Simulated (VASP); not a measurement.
The system is Fe.

```
CELL_PARAMETERS angstrom
-1.44300 1.44300 1.44300
1.44300 -1.44300 1.44300
1.44300 1.44300 -1.44300
ATOMIC_POSITIONS crystal
Fe 0.00000 0.00000 0.00000
```

```yaml
Program: VASP 6.6.1
Task: relaxation of cell and atoms
Functional: PBE
Dispersion: D3(BJ)
Potentials_or_basis: VASP PAW PBE potentials, release 64 (Fe)
Cutoff: 600 eV
k_mesh: 10 × 10 × 10
Occupations: gaussian, width 0.1 eV
Spin: collinear spin, ferromagnetic start
Starting_moments: "[2.66] μB"
```

At the start: pressure -16.0 GPa; volume 12.02 Å³/atom.

Question: Where does the relaxation end?

Answer: Over 3 steps the energy falls by 55.3 meV/atom and the volume is 11.04 Å³/atom (-8.1 %); space group Im-3m (No. 229, to 0.1 Å) before and after; moment 2.13 μB per cell.

The path:
```
step  energy change (eV)  largest force (eV/Å)  pressure (GPa)  volume (Å³)
   1              0.0000                0.0000          -15.96        12.02
   2              0.0147                0.0000           24.04        10.05
   3             -0.0553                0.0000           -0.34        11.04
```

Final structure:
```
Fe
1.0
    -1.40286    1.40286    1.40286
     1.40286   -1.40286    1.40286
     1.40286    1.40286   -1.40286
Fe
1
Direct
  0.00000 0.00000 0.00000
```

Run time: the PBE+D3(BJ) cell relaxation behind this needed 55 s of wall time on one MPI rank of Intel Xeon 8481C. The command was `mpirun -np 1 vasp_std > vasp.out`. The host was shared, so the time is rough.
